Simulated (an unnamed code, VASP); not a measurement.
MgTl2PtC6N6 in VASP and in the unnamed code

```
Mg Tl Pt C N
1.0
     0.00000    5.16200    5.16200
     5.16200    0.00000    5.16200
     5.16200    5.16200    0.00000
Mg Tl Pt C N
1 2 1 6 6
Cartesian
  5.1620 5.1620 5.1620
  2.5810 2.5810 2.5810
  7.7430 7.7430 7.7430
  0.0000 0.0000 0.0000
  1.9170 5.1620 5.1620
  5.1620 1.9170 5.1620
  5.1620 5.1620 1.9170
  8.4070 5.1620 5.1620
  5.1620 8.4070 5.1620
  5.1620 5.1620 8.4070
  3.0870 5.1620 5.1620
  5.1620 3.0870 5.1620
  5.1620 5.1620 3.0870
  7.2370 5.1620 5.1620
  5.1620 7.2370 5.1620
  5.1620 5.1620 7.2370
```

Alike in both runs: task single point; functional PBE; k mesh 4 × 4 × 4; occupations gaussian, width 0.1 eV; collinear spin.

|  | VASP | unnamed code |
| --- | --- | --- |
| version | VASP 6.6.1 | unnamed code |
| potentials or method | VASP PAW PBE potentials, release 64 (Mg, Tl_d, Pt, C, N) | scalar-relativistic, plane waves, PAW |
| plane-wave cutoff (eV) | 520 | 420 |
| valence electrons in the cell | 92 | 108 |

```csv
,VASP,unnamed code,unnamed code less VASP
gap on the k mesh at the Fermi level (eV),none,none,-
pressure (GPa),9.0,8.8,-0.26
rms of the force components (eV/Å),1.004,1.173,+0.1686
net moment per atom (μB),0.00,0.00,0.000
```

Atom by atom the forces differ by 0.197 eV/Å (rms over components). A gap of «none» marks a metal or a gap that the smearing closes. The functional is the same, so the differences come from potentials, cutoffs and numerics. VASP's potentials hold 92 valence electrons a cell and the unnamed code's 108, so a difference there can come from the potentials and not from the codes. The unnamed code's warnings: seeded moment not kept.

Neither program's run includes spin-orbit coupling. Noted on VASP's run: the standard files for N, O and F lose accuracy on very short bonds.

Time and hardware:

|  | VASP | unnamed code |
| --- | --- | --- |
| wall time | not given | 29 s |
| run on | 1 core | 1 thread |
| processor | AMD EPYC 9R45 (Zen 5) | Intel Xeon Platinum 8259CL (Skylake/Cascade Lake) |
| launch command | `mpirun -np 1 vasp_std > vasp.out` | `dft run input.yaml --threads 1 --pin off --max-ram 2560MiB --backend cpu --events-out ev --progress --plain --runs-dir out` |

Each run was timed once on a shared host, so it is rough. A run may also have computed things that aren't shown. The unnamed code was a development build.
